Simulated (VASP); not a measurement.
Fe:

```
Fe
1.0
     0.00000    1.94174    1.96511
     1.49844    0.00000    1.96511
     1.49844    1.94174    0.00000
Fe
1
Direct
  0.00000 0.00000 0.00000
```

| Quantity | Value |
| --- | --- |
| Program | VASP 6.6.1 |
| Task | relaxation of cell and atoms |
| Functional | revPBE |
| Dispersion | D3(BJ) |
| Potentials or basis | VASP PAW PBE potentials, release 64 (Fe) |
| Cutoff | 600 eV |
| k mesh | 13 × 13 × 13 |
| Occupations | fermi-dirac, width 0.05 eV |
| Spin | collinear spin, ferromagnetic start |
| Starting moments | [3.0] μB |

At the start: pressure -6.4 GPa; volume 11.44 Å³/atom.

How do energy, volume and symmetry change on relaxing?

Over 16 steps the energy falls by 29.3 meV/atom and the volume is 10.96 Å³/atom (-4.2 %); space group I4/mmm (No. 139, to 0.1 Å) before, Im-3m (No. 229, to 0.1 Å); moment 2.10 μB per cell.

The path:
| step | energy change (eV) | largest force (eV/Å) | pressure (GPa) | volume (Å³) |
| --- | --- | --- | --- | --- |
| 1 | 0.0000 | 0.0000 | -6.45 | 11.44 |
| 2 | -0.0143 | 0.0000 | 5.98 | 10.69 |
| 3 | -0.0165 | 0.0000 | 2.31 | 10.87 |
| 4 | -0.0262 | 0.0000 | 2.54 | 10.84 |
| 5 | -0.0278 | 0.0000 | 2.99 | 10.82 |
| 6 | -0.0271 | 0.0000 | -3.44 | 11.15 |
| 7 | -0.0292 | 0.0000 | -0.02 | 10.97 |
| 8 | -0.0292 | 0.0000 | -0.20 | 10.97 |
| 9 | -0.0292 | 0.0000 | -0.11 | 10.97 |
| 10 | -0.0292 | 0.0000 | -0.05 | 10.97 |
| 11 | -0.0292 | 0.0000 | -0.05 | 10.97 |
| 12 | -0.0292 | 0.0000 | -0.08 | 10.97 |
| 13 | -0.0292 | 0.0000 | -0.12 | 10.97 |
| 14 | -0.0292 | 0.0000 | -0.09 | 10.97 |
| 15 | -0.0292 | 0.0000 | 0.15 | 10.96 |
| 16 | -0.0293 | 0.0000 | -0.03 | 10.96 |

Final structure:
```yaml
crystal:
  lattice:
    - [0.00000, 1.97816, 1.97903]
    - [1.39975, 0.00000, 1.97903]
    - [1.39975, 1.97816, 0.00000]
  atoms:
    - { symbol: Fe, position: [0.00000, 0.00000, 0.00000] }
```

Caveat: the PAW data sets were made with another functional, which shifts forces and pressure a little.

Cost: the revPBE+D3(BJ) cell relaxation behind this took 3.1 min (wall time) on one MPI rank of Intel Xeon 6975P-C (Granite Rapids). Command: `mpirun -np 1 vasp_std > vasp.out`. The host was shared with other jobs, which can slow a run.
